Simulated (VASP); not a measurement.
# Be3CdO4: single point with PBE

The system is Be3CdO4.

```xyz
8
Lattice="3.0392 0.0000 0.0000 0.0000 3.0392 0.0000 0.0000 0.0000 7.7905" Properties=species:S:1:pos:R:3 pbc="T T T"
Be    1.5196    1.5196    5.4473
Be    0.0000    0.0000    3.8953
Be    1.5196    1.5196    2.3432
Cd    0.0000    0.0000    0.0000
O     0.0000    0.0000    2.3180
O     1.5196    1.5196    0.0000
O     0.0000    0.0000    5.4725
O     1.5196    1.5196    3.8953
```

The cell was generated, and may not be a known phase.

* Program: VASP 6.6.1
* Task: single point
* Functional: PBE
* Potentials or basis: VASP PAW PBE potentials, release 64 (Be, Cd, O)
* Cutoff: 600 eV
* k mesh: 4 × 4 × 2
* Occupations: gaussian, width 0.15 eV
* Spin: no spin polarisation

| Item | Value |
| --- | --- |
| Pressure | 1.1 GPa |
| Largest force | 0.049 eV/Å |
| Band gap on the k mesh | 0.87 eV (least direct gap 2.93 eV) |

Forces in eV/Å, atoms in the order of the input:
```
Be   0.000  0.000  0.047
Be   0.000  0.000  0.000
Be   0.000  0.000 -0.047
Cd   0.000  0.000  0.000
O    0.000  0.000  0.049
O    0.000  0.000  0.000
O    0.000  0.000 -0.049
O    0.000  0.000  0.000
```

Stress tensor (GPa, compression positive):
```
1.51 0.00 0.00
0.00 1.51 0.00
0.00 0.00 0.14
```

Levels at points of the mesh, in eV from the valence-band top:
```
           k point  band 19  band 20  band 21  band 22  band 23  band 24
(0.00, 0.00, 0.00)    -3.14    -2.06    -2.06     0.87     3.97     4.11
(0.50, 0.00, 0.00)    -2.34    -1.76     0.00     3.54     3.63     5.51
(0.50, 0.50, 0.00)    -3.64    -3.01    -3.01     3.69     5.22     5.60
(0.00, 0.00, 0.50)    -2.86    -2.07    -2.07     1.38     3.10     4.33
(0.50, 0.00, 0.50)    -2.60    -2.45     0.00     4.18     4.23     4.81
(0.50, 0.50, 0.50)    -3.65    -3.07    -3.07     3.88     5.25     5.42
```

Wall time 28 s on 1 thread of Intel Xeon 8481C (shared host), peak memory 0.2 GiB.

Caveat: the k points lie up to 0.52 Å⁻¹ apart. A k mesh can miss the band edges.
